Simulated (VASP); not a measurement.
# BO (Pm-3m) in VASP: further runs

Runs on BO. Level: PBE. Tasks: single point.

Everything below comes from runs of VASP 6.6.1. Logs are shortened: lines on timing, memory, paths and dates and some standing lists are left out, and cuts for length are marked.

## 1. The cell of the first run

Symmetry: Pm-3m, No. 221, cubic system. The conventional cell has a = 2.404 Å, b = 2.404 Å, c = 2.404 Å, α = 90.00°, β = 90.00°, γ = 90.00°. B (site symmetry m-3m) has 8 O at 2.08 Å and 6 B at 2.40 Å within 2.8 Å. Within 2.8 Å of O (site symmetry m-3m) lie 8 B at 2.08 Å and 6 O at 2.40 Å.

The cell was generated, and may not be a known phase.

## 2. Single point, PBE

INCAR

```
SYSTEM = BO
  PREC = Accurate
  ENCUT = 600
  EDIFF = 1E-6
  ISMEAR = 0
  SIGMA = 0.1
  LREAL = .False.
  LASPH = .True.
  NELM = 120
  ALGO = Normal
  ISIF = 2
  LWAVE = .False.
  LCHARG = .False.
  GGA = PE
  NBANDS = 12
  GGA_COMPAT = .False.
```

KPOINTS

```
regular mesh
0
Gamma
  22 22 22
  0 0 0
```

POSCAR

```
BO
1.0
    2.4035946597      0.0000000000      0.0000000000
    0.0000000000      2.4035946597      0.0000000000
    0.0000000000      0.0000000000      2.4035946597
B O
1 1
Direct
    0.5000000000      0.5000000000      0.5000000000
    0.0000000000      0.0000000000      0.0000000000
```

Potentials or basis: VASP PAW PBE potentials, release 64 (B, O).

Launch:

```
> cat potpaw_PBE.64/B/POTCAR potpaw_PBE.64/O/POTCAR > POTCAR
> mpirun -np 1 vasp_std > vasp.out
```

OUTCAR:

```text
SYSTEM = BO
   PREC = Accurate
   ENCUT = 600
   EDIFF = 1E-6
   ISMEAR = 0
   LREAL = .False.
   LASPH = .True.
   NELM = 120
   ISIF = 2
   GGA = PE

 ion  position               nearest neighbor table
   1  0.500  0.500  0.500-
   2  0.000  0.000  0.000-

  LATTYP: Found a simple cubic cell.
 ALAT       =     2.4035946597

  Lattice vectors:

 A1 = (   2.4035946597,   0.0000000000,   0.0000000000)
 A2 = (   0.0000000000,   2.4035946597,   0.0000000000)
 A3 = (   0.0000000000,   0.0000000000,   2.4035946597)

Analysis of symmetry for initial positions (statically):
=====================================================================
 Subroutine PRICEL returns:
 Original cell was already a primitive cell.

 Routine SETGRP: Setting up the symmetry group for a
 simple cubic supercell.

 Subroutine GETGRP returns: Found 48 space group operations
 (whereof 48 operations were pure point group operations)
 out of a pool of 48 trial point group operations.

The static configuration has the point symmetry O_h .

Analysis of symmetry for dynamics (positions and initial velocities):
=====================================================================
 Subroutine PRICEL returns:
 Original cell was already a primitive cell.

 Routine SETGRP: Setting up the symmetry group for a
 simple cubic supercell.

 Subroutine GETGRP returns: Found 48 space group operations
 (whereof 48 operations were pure point group operations)
 out of a pool of 48 trial point group operations.

The dynamic configuration has the point symmetry O_h .

 Subroutine INISYM returns: Found 48 space group operations
 (whereof 48 operations are pure point group operations),
 and found     1 'primitive' translations

----------------------------------------------------------------------------------------

                                     Primitive cell

  volume of cell :      13.8862

  direct lattice vectors                    reciprocal lattice vectors
     2.403594660  0.000000000  0.000000000     0.416043527  0.000000000  0.000000000
     0.000000000  2.403594660  0.000000000     0.000000000  0.416043527  0.000000000
     0.000000000  0.000000000  2.403594660     0.000000000  0.000000000  0.416043527

  length of vectors
     2.403594660  2.403594660  2.403594660     0.416043527  0.416043527  0.416043527

  position of ions in fractional coordinates (direct lattice)
     0.500000000  0.500000000  0.500000000
     0.000000000  0.000000000  0.000000000

  ion indices of the primitive-cell ions
   primitive index   ion index
                 1           1
                 2           2

----------------------------------------------------------------------------------------

 KPOINTS: regular mesh

Automatic generation of k-mesh.
 Grid dimensions read from file:
 generate k-points for:   22   22   22

 Generating k-lattice:

  Cartesian coordinates                     Fractional coordinates (reciprocal lattice)
     0.018911069  0.000000000  0.000000000     0.045454545  0.000000000  0.000000000
     0.000000000  0.018911069  0.000000000     0.000000000  0.045454545  0.000000000
     0.000000000  0.000000000  0.018911069     0.000000000  0.000000000  0.045454545

  Length of vectors
     0.018911069  0.018911069  0.018911069

  Shift w.r.t. Gamma in fractional coordinates (k-lattice)
     0.000000000  0.000000000  0.000000000

 Subroutine IBZKPT returns following result:
 ===========================================

 Found    364 irreducible k-points:

 Following reciprocal coordinates:
            Coordinates               Weight
  0.000000  0.000000  0.000000      1.000000
  0.045455  0.000000  0.000000      6.000000
  0.090909  0.000000  0.000000      6.000000
  0.136364  0.000000  0.000000      6.000000
  0.181818  0.000000  0.000000      6.000000
  0.227273  0.000000  0.000000      6.000000
[... 16 lines left out ...]
  0.500000  0.045455  0.000000     12.000000
  0.090909  0.090909  0.000000     12.000000
 [... further k-points ...]
   k-points           NKPTS =    364   k-points in BZ     NKDIM =    364   number of bands    NBANDS=     12
   number of dos      NEDOS =    301   number of ions     NIONS =      2
   total plane-waves  NPLWV =   8000
   dimension x,y,z NGX =    20 NGY =   20 NGZ =   20
   dimension x,y,z NGXF=    40 NGYF=   40 NGZF=   40
   ions per type =               1   1
   NGX,Y,Z   is equivalent  to a cutoff of  13.83, 13.83, 13.83 a.u.
   NGXF,Y,Z  is equivalent  to a cutoff of  27.67, 27.67, 27.67 a.u.
 SYSTEM =  BO
   PREC   = accura    normal or accurate (medium, high low for compatibility)
   ISTART =      0    job   : 0-new  1-cont  2-samecut
   ICHARG =      2    charge: 1-file 2-atom 10-const
   ISPIN  =      1    spin polarized calculation?
   LNONCOLLINEAR =      F non collinear calculations
   LSORBIT =      F    spin-orbit coupling
   LASPH  =      T    aspherical Exc in radial PAW
   ENCUT  =  600.0 eV  44.10 Ry    6.64 a.u.   4.80  4.80  4.80*2*pi/ulx,y,z
   NELM   =    120;   NELMIN=  2; NELMDL= -5     # of ELM steps
   EDIFF  = 0.1E-05   stopping-criterion for ELM
   LREAL  =      F    real-space projection
   EDIFFG = 0.1E-04   stopping-criterion for IOM
   NSW    =      0    number of steps for IOM
   IBRION =     -1    ionic relax: 0-MD 1-quasi-New 2-CG
   NFREE  =      0    steps in history (QN), initial steepest desc. (CG)
   ISIF   =      2    stress and relaxation
   ISYM   =      2    0-nonsym 1-usesym 2-fastsym
   POTIM  = 0.5000    time-step for ionic-motion
   TEBEG  =    0.0;   TEEND  =   0.0 temperature during run
   PSTRESS=    0.0 pullay stress
   NELECT =       9.0000    total number of electrons
   NUPDOWN=      -1.0000    fix difference up-down
   EMIN   =  10.00;   EMAX   =-10.00  energy-range for DOS
   EFERMI =   0.00;   METHOD = LEGACY
   ISMEAR =     0;   SIGMA  =   0.10  broadening in eV -4-tet -1-fermi 0-gaus
   EFERMI_NEDOS =   21; number of points for ismear=-14 and -15
   IALGO  =     38    algorithm
   IMIX   =      4    mixing-type and parameters
     AMIX     =   0.40;   BMIX     =  1.00
     AMIX_MAG =   1.60;   BMIX_MAG =  1.00
  volume/ion in A,a.u.               =       6.94        46.85
  Fermi-wavevector in a.u.,A,eV,Ry     =   1.416754  2.677277 27.309502  2.007192
  Thomas-Fermi vector in A             =   2.538055
   LORBIT       =      0    0 simple, 1 ext, 2 COOP (PROOUT), +10 PAW based schemes
   GGA     = PE    functional components
   LHFCALC =     F    Hartree Fock is set to
   AEXX    =    0.0000 exact exchange contribution
   IVDW    =     0    specifies the selected vdW correction
   LEPSILON=     F    determine dielectric tensor
   LRPA    =     F    only Hartree local field effects (RPA)
 non-spin polarized calculation
 Gauss-broadening in eV      SIGMA  =   0.10
  energy-cutoff  :      600.00
  volume of cell :       13.89
 maximum number of plane-waves:       480
 NGX is ok and might be reduce to    20

 number of electron       9.0000000 magnetization

 Free energy of the ion-electron system (eV)
  ---------------------------------------------------
  ext. energy  EPLUGINS =         0.00000000
  ---------------------------------------------------
  free energy    TOTEN  =        -8.80935339 eV

  energy without entropy =       -8.80732488  energy(sigma->0) =       -8.80833914

 E-fermi :   7.7036     XC(G=0): -12.5925

 val. band max:        7.6987012210   @ k =   0.5000   0.4545   0.3636
 cond. band min:       7.7045850557   @ k =   0.4091   0.2727   0.1364
 fundamental gap:      0.0058838348
 Fermi energy:         7.7036131485

 k-point     1 :       0.0000    0.0000    0.0000
  band No.  band energies     occupation
      1     -15.3129      2.00000
      2       3.6159      2.00000
      3       3.6159      2.00000
      4       3.6159      2.00000
      5       3.7983      2.00000
      6      15.9003      0.00000
      7      15.9003      0.00000
      8      15.9003      0.00000
      9      19.8316      0.00000
     10      19.8316      0.00000
     11      40.1614      0.00000
     12      40.9455      0.00000

 k-point     2 :       0.0455    0.0000    0.0000
  band No.  band energies     occupation
      1     -15.2811      2.00000
      2       2.8862      2.00000
      3       3.6404      2.00000
      4       3.6404      2.00000
      5       4.4294      2.00000
      6      15.6752      0.00000
      7      15.8650      0.00000
      8      15.8650      0.00000
      9      19.8848      0.00000
     10      20.2150      0.00000
     11      40.1504      0.00000
     12      40.6139      0.00000

 k-point     3 :       0.0909    0.0000    0.0000
  band No.  band energies     occupation
      1     -15.1865      2.00000
      2       1.9871      2.00000
      3       3.7131      2.00000
      4       3.7131      2.00000
      5       5.0464      2.00000
      6      15.1603      0.00000
      7      15.7604      0.00000
      8      15.7604      0.00000
      9      20.0442      0.00000
     10      21.1927      0.00000
     11      39.8662      0.00000
     12      40.0529      0.00000
[... 286 lines left out ...]
 k-point    23 :       0.5000    0.0455    0.0000
  band No.  band energies     occupation
      1     -13.1514      2.00000
      2      -4.5652      2.00000
      3       4.8068      2.00000
      4       5.1056      2.00000
      5       8.3684      0.00000
      6      10.8796      0.00000
      7      13.6981      0.00000
      8      13.7927      0.00000
      9      25.7808      0.00000
     10      27.1753      0.00000
     11      35.4132      0.00000
     12      35.9591      0.00000

 k-point    24 :       0.0909    0.0909    0.0000
  band No.  band energies     occupation
      1     -15.0606      2.00000
      2       1.6213      2.00000
      3       3.0079      2.00000
      4       3.8078      2.00000
      5       5.8503      2.00000
      6      14.9881      0.00000
      7      15.1202      0.00000
      8      15.6412      0.00000
      9      20.8420      0.00000
     10      21.8734      0.00000
     11      37.7865      0.00000
     12      38.7319      0.00000

 [... further k-points ...]

------------------------ aborting loop because EDIFF is reached ----------------------------------------

  FORCE on cell =-STRESS in cart. coord.  units (eV):
  Direction    XX          YY          ZZ          XY          YZ          ZX
  --------------------------------------------------------------------------------------
  -------------------------------------------------------------------------------------
  Total       -0.0328723     -0.0328723     -0.0328723      0.0000000     -0.0000000      0.0000000
  in kB       -3.7927695     -3.7927695     -3.7927695      0.0000000     -0.0000000      0.0000000
  external PRESSURE =      -3.7927695 kB  Pullay stress =       0.0000000 kB

 VOLUME and BASIS-vectors are now :
 -----------------------------------------------------------------------------
  energy-cutoff  :      600.00
  volume of cell :       13.89
      direct lattice vectors                 reciprocal lattice vectors
     2.403594660  0.000000000  0.000000000     0.416043527  0.000000000  0.000000000
     0.000000000  2.403594660  0.000000000     0.000000000  0.416043527  0.000000000
     0.000000000  0.000000000  2.403594660     0.000000000  0.000000000  0.416043527

 POSITION                                       TOTAL-FORCE (eV/Angst)
 -----------------------------------------------------------------------------------
      1.20180      1.20180      1.20180         0.000000      0.000000      0.000000
      0.00000      0.00000      0.00000         0.000000      0.000000      0.000000
 -----------------------------------------------------------------------------------
    total drift:                               -0.000000      0.000000      0.000000

  FREE ENERGIE OF THE ION-ELECTRON SYSTEM (eV)
  ---------------------------------------------------
  free  energy   TOTEN  =        -8.8093533931 eV

  energy  without entropy=       -8.8073248788  energy(sigma->0) =       -8.80833914
```

Run time: 67 s. Hardware: 1 thread of Intel Xeon 8481C, shared host; peak memory 0.17 GiB.

Results:

```yaml
Free_energy: -8.8094 eV
Pressure: -0.4 GPa
Band_gap_on_the_k_mesh: zero (an odd number of electrons rules out a gap without spin polarisation)
```

Caveat: an odd number of electrons without spin polarisation forces a metal; a magnetic or distorted state may lie lower.

## 3. Single point, PBE, collinear spin, ferromagnetic start

INCAR

```
PREC = Accurate ; ENCUT = 600
EDIFF = 1E-6 ; ISMEAR = 0
SIGMA = 0.1 ; LREAL = F
LASPH = T ; NELM = 200
ALGO = Normal ; ISIF = 2
LWAVE = F ; LCHARG = F
ISPIN = 2 ; MAGMOM = 0 1
LORBIT = 11 ; GGA = PE
NBANDS = 16 ; GGA_COMPAT = F
```

KPOINTS

```
Automatic mesh
0
Gamma
  8 8 8
```

POSCAR

```
BO
1.0
    2.4031053129      0.0000000000      0.0000000000
    0.0000000000      2.4031053129      0.0000000000
    0.0000000000      0.0000000000      2.4031053129
B O
1 1
Direct
    0.5000000000      0.5000000000      0.5000000000
    0.0000000000      0.0000000000      0.0000000000
```

Potentials or basis: VASP PAW PBE potentials, release 64 (B, O).

Launch:

```
> cat potpaw_PBE.64/B/POTCAR potpaw_PBE.64/O/POTCAR > POTCAR
> mpirun -np 1 vasp_std > vasp.out
```

Run time: 17 s. Hardware: 1 thread of Intel Xeon 8481C, shared host; peak memory 0.13 GiB.

Results (log left out):

```yaml
Free_energy: -8.7960 eV
Pressure: -1.5 GPa
Net_moment: 0.00 μB per cell
Valence_electrons_inside_the_program's_atomic_spheres: B 1.35; O 4.87
```

Levels at points of the mesh, in eV from the Fermi level:
Spin up:
```tsv
k point	band 2	band 3	band 4	band 5	band 6	band 7	band 8	band 9
(0.00, 0.00, 0.00)	-4.14	-4.14	-4.14	-3.94	8.17	8.17	8.17	12.09
(0.50, 0.00, 0.00)	-12.35	-2.66	-2.66	0.39	3.27	6.03	6.03	17.81
(0.50, 0.50, 0.00)	-9.51	-9.51	-3.86	-2.04	5.19	5.19	7.76	16.32
(0.50, 0.50, 0.50)	-6.27	-6.27	-6.27	-1.32	-1.32	-1.32	1.72	22.55
```
Spin down:
```csv
k point,band 1,band 2,band 3,band 4,band 5,band 6,band 7,band 8,band 9,band 10
"(0.00, 0.00, 0.00)",-23.07,-4.14,-4.14,-4.14,-3.94,8.17,8.17,8.17,12.09,12.09
"(0.50, 0.00, 0.00)",-20.94,-12.35,-2.66,-2.66,0.39,3.27,6.03,6.03,17.81,19.40
"(0.50, 0.50, 0.00)",-19.14,-9.51,-9.51,-3.86,-2.04,5.19,5.19,7.76,16.32,22.89
"(0.50, 0.50, 0.50)",-17.90,-6.27,-6.27,-6.27,-1.32,-1.32,-1.32,1.72,22.55,22.55
```

The gap in the log of VASP goes by the Fermi energy; the results here count the filled bands.